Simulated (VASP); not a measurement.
A run of VASP 6.6.1 is set up as follows.

INCAR

```
SYSTEM = WSeS
ALGO = Normal
DIPOL = 0.5 0.5 0.350
EDIFF = 1E-6
ENCUT = 400
GGA = PS
GGA_COMPAT = .FALSE.
IDIPOL = 3
ISIF = 2
ISMEAR = 0
LASPH = .TRUE.
LCHARG = .TRUE.
LDIPOL = .TRUE.
LELF = .TRUE.
LREAL = .FALSE.
LVACPOTAV = .TRUE.
LVHAR = .TRUE.
LWAVE = .FALSE.
NBANDS = 20
NELM = 120
NELMDL = -8
PREC = Accurate
SIGMA = 0.04
```

KPOINTS

```
k-points
0
G
  12 12 1
  0 0 0
```

File POSCAR:

```
WSeS
1.0
    3.2245894061      0.0000000000      0.0000000000
   -1.6122947030      2.7925763424      0.0000000000
    0.0000000000      0.0000000000     26.3800000000
S W Se
1 1 1
Direct
    0.6666666667      0.3333333333      0.2897653979
    0.3333333333      0.6666666667      0.3476516585
    0.6666666667      0.3333333333      0.4120850832
```

Potentials or basis: VASP PAW PBE potentials, release 64 (S, W_sv, Se).

The run is started by

```bash
$ cat potpaw_PBE.64/S/POTCAR potpaw_PBE.64/W_sv/POTCAR potpaw_PBE.64/Se/POTCAR > POTCAR
$ mpirun -np 1 vasp_std > vasp.out
```

Question: What does it give for the largest force?

Answer: 0.057 eV/Å.

Question: What does it give for the band gap on the k mesh?

Answer: 1.76 eV.

Forces in eV/Å, atoms in the order of the input:
```
S    0.000  0.000 -0.020
W    0.000  0.000 -0.037
Se   0.000  0.000  0.057
```

Caveat: the PAW data sets were made with another functional, which shifts forces and pressure a little; spin-orbit coupling is left out, which moves the levels of the heavy elements.

Run time: the PBEsol single point behind this (3 atoms in its input) took 2.8 min on one MPI rank of Intel Xeon 8481C. The host was shared with other jobs.
